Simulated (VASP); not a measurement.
Si16B (a cell with a defect): molecular dynamics with PBE

Si16B (a cell with a defect):

```
Si B
1.0
     0.00000    5.43000    5.43000
     5.43000    0.00000    5.43000
     5.43000    5.43000    0.00000
Si B
16 1
Direct
  0.97589 0.01812 0.03083
  0.13967 0.17869 0.06930
  0.03643 0.96775 0.40270
  0.13729 0.02121 0.62447
  0.94369 0.54185 0.94697
  0.08071 0.63607 0.11490
  0.00599 0.43668 0.51255
  0.17858 0.57479 0.57911
  0.50758 0.01440 0.00246
  0.60473 0.09929 0.18696
  0.46827 0.04470 0.54627
  0.67463 0.15932 0.61757
  0.43091 0.47619 0.06594
  0.57472 0.64118 0.12962
  0.56822 0.52756 0.52023
  0.65451 0.64169 0.68359
  0.79883 0.31270 0.65710
```

| Quantity | Value |
| --- | --- |
| Program | VASP 6.6.1 |
| Task | molecular dynamics |
| Functional | PBE |
| Potentials or basis | VASP PAW PBE potentials, release 64 (Si, B) |
| Cutoff | 360 eV |
| k mesh | 2 × 2 × 2 |
| Occupations | fermi-dirac, width 0.02 eV |
| Spin | collinear spin |
| Starting moments | [0.0, 0.0, 0.0, 0.0, 0.0, 0.0, 0.0, 0.0, 0.0, 0.0, 0.0, 0.0, 0.0, 0.0, 0.0, 0.0, 1.0] μB |
| Dipole correction | no |
| Further INCAR settings | PREC = Normal; ALGO = Normal; EDIFF = 1e-05; NBANDS = 52; ISYM = 0; MAXMIX = 40; IBRION = 0; POTIM = 1.5; NSW = 30 |

- Valence electrons inside the program's atomic spheres: Si 1.67, 1.61, 1.65, 1.60, 1.63, 1.62, 1.57, 1.55, 1.69, 1.59 (each value once); B 1.75

The path:
| step | potential energy change (eV) | largest force (eV/Å) | pressure (GPa) | volume (Å³) | temperature (K) |
| --- | --- | --- | --- | --- | --- |
| 1 | 0.0000 | 3.6282 | -0.02 | 320.21 | 2099 |
| 2 | 0.0254 | 4.3371 | 0.09 | 320.21 | 2088 |
| 3 | 0.0665 | 4.9659 | 0.19 | 320.21 | 2069 |
| 4 | 0.1065 | 5.3904 | 0.26 | 320.21 | 2051 |
| 5 | 0.1298 | 5.5080 | 0.29 | 320.21 | 2042 |
| 6 | 0.1308 | 5.2777 | 0.25 | 320.21 | 2044 |
| 7 | 0.1170 | 4.7390 | 0.16 | 320.21 | 2055 |
| 8 | 0.1051 | 3.9948 | 0.04 | 320.21 | 2066 |
| 9 | 0.1133 | 3.1787 | -0.09 | 320.21 | 2068 |
| 10 | 0.1535 | 3.1939 | -0.21 | 320.21 | 2055 |
| 11 | 0.2285 | 3.2369 | -0.31 | 320.21 | 2027 |
| 12 | 0.3329 | 3.2196 | -0.37 | 320.21 | 1986 |
| 13 | 0.4566 | 3.1825 | -0.41 | 320.21 | 1939 |
| 14 | 0.5875 | 3.1532 | -0.42 | 320.21 | 1891 |
| 15 | 0.7152 | 3.2341 | -0.41 | 320.21 | 1848 |
| 16 | 0.8338 | 3.3666 | -0.40 | 320.21 | 1815 |
| 17 | 0.9400 | 3.5237 | -0.40 | 320.21 | 1794 |
| 18 | 1.0283 | 3.9097 | -0.42 | 320.21 | 1787 |
| 19 | 1.0911 | 4.2203 | -0.46 | 320.21 | 1800 |
| 20 | 1.1201 | 4.4182 | -0.53 | 320.21 | 1835 |
| 21 | 1.1080 | 4.4766 | -0.65 | 320.21 | 1898 |
| 22 | 1.0518 | 4.3809 | -0.80 | 320.21 | 1988 |
| 23 | 0.9548 | 4.1342 | -0.99 | 320.21 | 2104 |
| 24 | 0.8281 | 3.7561 | -1.17 | 320.21 | 2238 |
| 25 | 0.6882 | 3.4692 | -1.35 | 320.21 | 2378 |
| 26 | 0.5535 | 3.1440 | -1.51 | 320.21 | 2513 |
| 27 | 0.4410 | 2.7791 | -1.63 | 320.21 | 2629 |
| 28 | 0.3637 | 2.4041 | -1.71 | 320.21 | 2713 |
| 29 | 0.3286 | 2.5634 | -1.74 | 320.21 | 2758 |
| 30 | 0.3351 | 2.8536 | -1.70 | 320.21 | 2762 |

Wall time 31 min on 1 thread of Intel Xeon 8259CL (shared host), peak memory 0.46 GiB.

Caveat: the k points lie up to 0.50 Å⁻¹ apart; the cutoff is under 1.25 times the usual one of these potentials, so pressure, stress and relaxed cells hold a basis-set (Pulay) error.
